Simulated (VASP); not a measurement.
# Cd (P-3m1) in VASP: electric field gradients with PBE

Aim: the electric field gradients of Cd with PBE.

Program: VASP 6.6.1. These are calculated values, not measurements. Logs are shortened: lines on timing, memory, paths and dates and some standing lists are left out, and cuts for length are marked.

**1. The cell of the first run**

The structure is trigonal, space group P-3m1 (No. 164). Conventional cell: a = 3.062 Å, b = 3.062 Å, c = 5.592 Å, α = 90.00°, β = 90.00°, γ = 120.00°. Cd (site symmetry 3m) has 12 Cd at 3.06 to 3.41 Å within 4.0 Å.

**2. Electric field gradients, PBE (atom 2 (Cd) moved by [0.0, 0.0, 0.12] A)**

The input, INCAR:

```
PREC = Accurate
ENCUT = 520
EDIFF = 1E-8
ISMEAR = -1
SIGMA = 0.05
LREAL = F
LASPH = T
NELM = 80
ALGO = Normal
ISIF = 2
LWAVE = F
LCHARG = F
GGA = PE
LEFG = T
NBANDS = 19
```

The input, KPOINTS:

```
regular mesh
0
Gamma
  14 14 8
```

The input, POSCAR:

```
Cd
1.0
    3.0615656364      0.0000000000      0.0000000000
   -1.5307828182      2.6513936165      0.0000000000
    0.0000000000      0.0000000000      5.5917793960
Cd
2
Direct
    0.3333333333      0.6666666667      0.2500000000
    0.6666666667      0.3333333333      0.7714600741
```

Potentials or basis: VASP PAW PBE potentials, release 64 (Cd).

The run is started by

```bash
cat potpaw_PBE.64/Cd/POTCAR > POTCAR
mpirun -np 1 vasp_std > vasp.out
```

OUTCAR:

```text
PREC = Accurate
   ENCUT = 520
   EDIFF = 1E-8
   ISMEAR = -1
   LREAL = F
   LASPH = T
   NELM = 80
   ISIF = 2
   GGA = PE

 ion  position               nearest neighbor table
   1  0.333  0.667  0.250-   2 3.21   2 3.21   2 3.21   2 3.41   2 3.41   2 3.41
   2  0.667  0.333  0.771-   1 3.21   1 3.21   1 3.21   1 3.41   1 3.41   1 3.41

  LATTYP: Found a hexagonal cell.
 ALAT       =     3.0615656364
 C/A-ratio  =     1.8264443948

  Lattice vectors:

 A1 = (   3.0615656364,   0.0000000000,   0.0000000000)
 A2 = (  -1.5307828182,   2.6513936165,   0.0000000000)
 A3 = (   0.0000000000,   0.0000000000,   5.5917793960)

Analysis of symmetry for initial positions (statically):
=====================================================================
 Subroutine PRICEL returns:
 Original cell was already a primitive cell.

 Routine SETGRP: Setting up the symmetry group for a
 hexagonal supercell.

 Subroutine GETGRP returns: Found 12 space group operations
 (whereof  6 operations were pure point group operations)
 out of a pool of 24 trial point group operations.

The static configuration has the point symmetry C_3v.
 The point group associated with its full space group is D_3d.

Analysis of symmetry for dynamics (positions and initial velocities):
=====================================================================
 Subroutine PRICEL returns:
 Original cell was already a primitive cell.

 Routine SETGRP: Setting up the symmetry group for a
 hexagonal supercell.

 Subroutine GETGRP returns: Found 12 space group operations
 (whereof  6 operations were pure point group operations)
 out of a pool of 24 trial point group operations.

The dynamic configuration has the point symmetry C_3v.
 The point group associated with its full space group is D_3d.

 Subroutine INISYM returns: Found 12 space group operations
 (whereof  6 operations are pure point group operations),
 and found     1 'primitive' translations

----------------------------------------------------------------------------------------

                                     Primitive cell

  volume of cell :      45.3908

  direct lattice vectors                    reciprocal lattice vectors
     3.061565636  0.000000000  0.000000000     0.326630267  0.188580072  0.000000000
    -1.530782818  2.651393617  0.000000000     0.000000000  0.377160145  0.000000000
     0.000000000  0.000000000  5.591779396     0.000000000  0.000000000  0.178833951

  length of vectors
     3.061565636  3.061565636  5.591779396     0.377160145  0.377160145  0.178833951

  position of ions in fractional coordinates (direct lattice)
     0.333333333  0.666666667  0.250000000
     0.666666667  0.333333333  0.771460074

  ion indices of the primitive-cell ions
   primitive index   ion index
                 1           1
                 2           2

----------------------------------------------------------------------------------------

 KPOINTS: regular mesh

Automatic generation of k-mesh.
 Grid dimensions read from file:
 generate k-points for:   14   14    8

 Generating k-lattice:

  Cartesian coordinates                     Fractional coordinates (reciprocal lattice)
     0.023330733  0.013470005  0.000000000     0.071428571  0.000000000  0.000000000
     0.000000000  0.026940010  0.000000000     0.000000000  0.071428571  0.000000000
     0.000000000  0.000000000  0.022354244     0.000000000  0.000000000  0.125000000

  Length of vectors
     0.026940010  0.026940010  0.022354244

  Shift w.r.t. Gamma in fractional coordinates (k-lattice)
     0.000000000  0.000000000  0.000000000

 Subroutine IBZKPT returns following result:
 ===========================================

 Found    168 irreducible k-points:

 Following reciprocal coordinates:
            Coordinates               Weight
  0.000000  0.000000  0.000000      1.000000
  0.071429  0.000000  0.000000      6.000000
  0.142857  0.000000  0.000000      6.000000
  0.214286  0.000000  0.000000      6.000000
  0.285714  0.000000  0.000000      6.000000
  0.357143  0.000000  0.000000      6.000000
[... 16 lines left out ...]
  0.285714  0.285714  0.000000      6.000000
  0.357143  0.285714  0.000000      6.000000
 [... further k-points ...]
   k-points           NKPTS =    168   k-points in BZ     NKDIM =    168   number of bands    NBANDS=     19
   number of dos      NEDOS =    301   number of ions     NIONS =      2
   total plane-waves  NPLWV =  24192
   dimension x,y,z NGX =    24 NGY =   24 NGZ =   42
   dimension x,y,z NGXF=    48 NGYF=   48 NGZF=   84
   ions per type =               2
   NGX,Y,Z   is equivalent  to a cutoff of  13.03, 13.03, 12.49 a.u.
   NGXF,Y,Z  is equivalent  to a cutoff of  26.06, 26.06, 24.97 a.u.
 SYSTEM =  unknown system
   PREC   = accura    normal or accurate (medium, high low for compatibility)
   ISTART =      0    job   : 0-new  1-cont  2-samecut
   ICHARG =      2    charge: 1-file 2-atom 10-const
   ISPIN  =      1    spin polarized calculation?
   LNONCOLLINEAR =      F non collinear calculations
   LSORBIT =      F    spin-orbit coupling
   LASPH  =      T    aspherical Exc in radial PAW
   ENCUT  =  520.0 eV  38.22 Ry    6.18 a.u.   5.69  5.69 10.40*2*pi/ulx,y,z
   NELM   =     80;   NELMIN=  2; NELMDL= -5     # of ELM steps
   EDIFF  = 0.1E-07   stopping-criterion for ELM
   LREAL  =      F    real-space projection
   EDIFFG = 0.1E-06   stopping-criterion for IOM
   NSW    =      0    number of steps for IOM
   IBRION =     -1    ionic relax: 0-MD 1-quasi-New 2-CG
   NFREE  =      0    steps in history (QN), initial steepest desc. (CG)
   ISIF   =      2    stress and relaxation
   ISYM   =      2    0-nonsym 1-usesym 2-fastsym
   POTIM  = 0.5000    time-step for ionic-motion
   TEBEG  =    0.0;   TEEND  =   0.0 temperature during run
   PSTRESS=    0.0 pullay stress
   NELECT =      24.0000    total number of electrons
   NUPDOWN=      -1.0000    fix difference up-down
   EMIN   =  10.00;   EMAX   =-10.00  energy-range for DOS
   EFERMI =   0.00;   METHOD = LEGACY
   ISMEAR =    -1;   SIGMA  =   0.05  broadening in eV -4-tet -1-fermi 0-gaus
   EFERMI_NEDOS =   21; number of points for ismear=-14 and -15
   IALGO  =     38    algorithm
   IMIX   =      4    mixing-type and parameters
     AMIX     =   0.40;   BMIX     =  1.00
     AMIX_MAG =   1.60;   BMIX_MAG =  1.00
  volume/ion in A,a.u.               =      22.70       153.16
  Fermi-wavevector in a.u.,A,eV,Ry     =   1.323801  2.501621 23.843510  1.752449
  Thomas-Fermi vector in A             =   2.453382
   LORBIT       =      0    0 simple, 1 ext, 2 COOP (PROOUT), +10 PAW based schemes
   GGA     = PE    functional components
   LHFCALC =     F    Hartree Fock is set to
   AEXX    =    0.0000 exact exchange contribution
   IVDW    =     0    specifies the selected vdW correction
   LEPSILON=     F    determine dielectric tensor
   LRPA    =     F    only Hartree local field effects (RPA)
 non-spin polarized calculation
  energy-cutoff  :      520.00
  volume of cell :       45.39
 maximum number of plane-waves:      1236
 NGX is ok and might be reduce to    24

 number of electron      24.0000014 magnetization

 Free energy of the ion-electron system (eV)
  ---------------------------------------------------
  ext. energy  EPLUGINS =         0.00000000
  ---------------------------------------------------
  free energy    TOTEN  =        -1.47631953 eV

  energy without entropy =       -1.47133372  energy(sigma->0) =       -1.47382662

 E-fermi :   2.6254     XC(G=0): -10.7723

 val. band max:        2.6177178329   @ k =   0.2857   0.1429   0.0000
 cond. band min:       2.6556783875   @ k =   0.4286   0.0714   0.3750
 fundamental gap:      0.0379605547
 Fermi energy:         2.6254252069

 k-point     1 :       0.0000    0.0000    0.0000
  band No.  band energies     occupation
      1      -7.0305      2.00000
      2      -6.7417      2.00000
      3      -6.4975      2.00000
      4      -6.4975      2.00000
      5      -6.4446      2.00000
      6      -6.4446      2.00000
[... 11 lines left out ...]
     18      17.7207      0.00000
     19      17.8235      0.00000
[... 485 lines left out ...]
 k-point    24 :       0.3571    0.2857    0.0000
  band No.  band energies     occupation
      1      -6.8033      2.00000
      2      -6.6062      2.00000
      3      -6.5141      2.00000
      4      -6.4434      2.00000
      5      -6.3913      2.00000
      6      -6.2959      2.00000
[... 11 lines left out ...]
     18       8.4171      0.00000
     19      10.4758      0.00000

 [... further k-points ...]

------------------------ aborting loop because EDIFF is reached ----------------------------------------

  FORCE on cell =-STRESS in cart. coord.  units (eV):
  Direction    XX          YY          ZZ          XY          YZ          ZX
  --------------------------------------------------------------------------------------
  -------------------------------------------------------------------------------------
  Total        0.1286261      0.1286261      0.1352079      0.0000000      0.0000000      0.0000000
  in kB        4.5401659      4.5401659      4.7724895      0.0000000      0.0000000      0.0000000
  external PRESSURE =       4.6176071 kB  Pullay stress =       0.0000000 kB

 VOLUME and BASIS-vectors are now :
 -----------------------------------------------------------------------------
  energy-cutoff  :      520.00
  volume of cell :       45.39
      direct lattice vectors                 reciprocal lattice vectors
     3.061565636  0.000000000  0.000000000     0.326630267  0.188580072  0.000000000
    -1.530782818  2.651393617  0.000000000     0.000000000  0.377160145  0.000000000
     0.000000000  0.000000000  5.591779396     0.000000000  0.000000000  0.178833951

 POSITION                                       TOTAL-FORCE (eV/Angst)
 -----------------------------------------------------------------------------------
     -0.00000      1.76760      1.39794        -0.000000     -0.000000      0.241098
      1.53078      0.88380      4.31383         0.000000      0.000000     -0.241098
 -----------------------------------------------------------------------------------
    total drift:                                0.000000      0.000000     -0.000060

  FREE ENERGIE OF THE ION-ELECTRON SYSTEM (eV)
  ---------------------------------------------------
  free  energy   TOTEN  =        -1.4763195304 eV

  energy  without entropy=       -1.4713337166  energy(sigma->0) =       -1.47382662

 Electric field gradients (V/A^2)
---------------------------------------------------------------------
 ion       V_xx      V_yy      V_zz      V_xy      V_xz      V_yz
---------------------------------------------------------------------
   1     -28.588   -28.589    57.178    -0.001    -0.000     0.000
   2     -28.589   -28.590    57.178    -0.001     0.000    -0.000
---------------------------------------------------------------------

 Electric field gradients after diagonalization (V/A^2)
 (convention: |V_zz| > |V_xx| > |V_yy|)
----------------------------------------------------------------------
 ion       V_xx      V_yy      V_zz     asymmetry (V_yy - V_xx)/ V_zz
----------------------------------------------------------------------
   1     -28.590   -28.588    57.178       0.000
   2     -28.590   -28.588    57.178       0.000
----------------------------------------------------------------------

           NMR quadrupolar parameters

 Cq : quadrupolar parameter    Cq=e*Q*V_zz/h
 eta: asymmetry parameters     (V_yy - V_xx)/ V_zz
 Q  : nuclear electric quadrupole moment in mb (millibarn)
----------------------------------------------------------------------
 ion       Cq(MHz)       eta       Q (mb)
----------------------------------------------------------------------
   1       0.138       0.000       1.000
   2       0.138       0.000       1.000
----------------------------------------------------------------------
```

Run time: 41 s. Hardware: 1 thread of Intel Xeon 6975P-C (Granite Rapids), shared host; peak memory 0.24 GiB.

What came out:

| Quantity | Value |
| --- | --- |
| Free energy | -1.4763 eV |
| Pressure | 0.5 GPa |
| Largest force | 0.241 eV/Å |
| Band gap on the k mesh | zero (bands 12 and 13 overlap by 3.75 eV) |
| Largest electric field gradient by atom | Cd +57.2 V/Å² |

Forces on the atoms (eV/Å):
```
Cd   0.000  0.000  0.241
Cd   0.000  0.000 -0.241
```

Electric field gradients, principal values (V/Å²):
```
atom    least   middle  greatest (by size)
1 Cd  -28.588  -28.590              57.178
2 Cd  -28.588  -28.590              57.178
```

Caveat: the cell differs from its parent crystal (atom 2 (Cd) moved by [0.0, 0.0, 0.12] A); without QUAD_EFG the Cq values of the log hold for a quadrupole moment of 1 mb, not for the nuclei.

The gap in the log of VASP goes by the Fermi energy; the results here count the filled bands.